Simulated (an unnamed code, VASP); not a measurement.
**Two plane-wave programs on Hg**

```
Hg
1.0
    14.00000    0.00000    0.00000
     0.00000   14.40000    0.00000
     0.00000    0.00000   14.80000
Hg
1
Direct
  0.50000 0.50000 0.50000
```

Alike in both runs: task single point; functional LDA; k mesh 1 × 1 × 1; occupations fermi-dirac, width 0.01 eV; collinear spin.

|  | VASP | unnamed code |
| --- | --- | --- |
| version | VASP 6.6.1 | unnamed code |
| potentials or method | VASP PAW LDA potentials, release 64 (Hg), cutoff 520 eV | plane waves (420 eV) with PAW, scalar-relativistic |
| valence electrons in the cell | 12 | 20 |

The unnamed code gave:

* gap on the k mesh at the Fermi level (eV): 5.94
* net moment per atom (μB): 0.00

**Question.** What did VASP give for the same quantities?

**Answer.** gap on the k mesh at the Fermi level (eV): 5.90; net moment per atom (μB): 0.00.

LDA's correlation is that of Perdew and Zunger in VASP and of Perdew and Wang (1992) in the unnamed code. VASP's potentials hold 12 valence electrons a cell and the unnamed code's 20, so a difference there can come from the potentials and not from the codes. The unnamed code's warnings: seeded moment not kept.

Spin-orbit coupling is off throughout.

Time and hardware:

- unnamed code: 6.1 s of wall time on 4 threads of an Arm Neoverse V1, started by `dft run input.yaml --threads 4 --pin off --max-ram 8192MiB --backend cpu --events-out ev --progress --plain --runs-dir out`.

Each run was timed once on a host shared with other jobs, which can slow it. A run may also have computed things that aren't shown. The unnamed code was a development build.
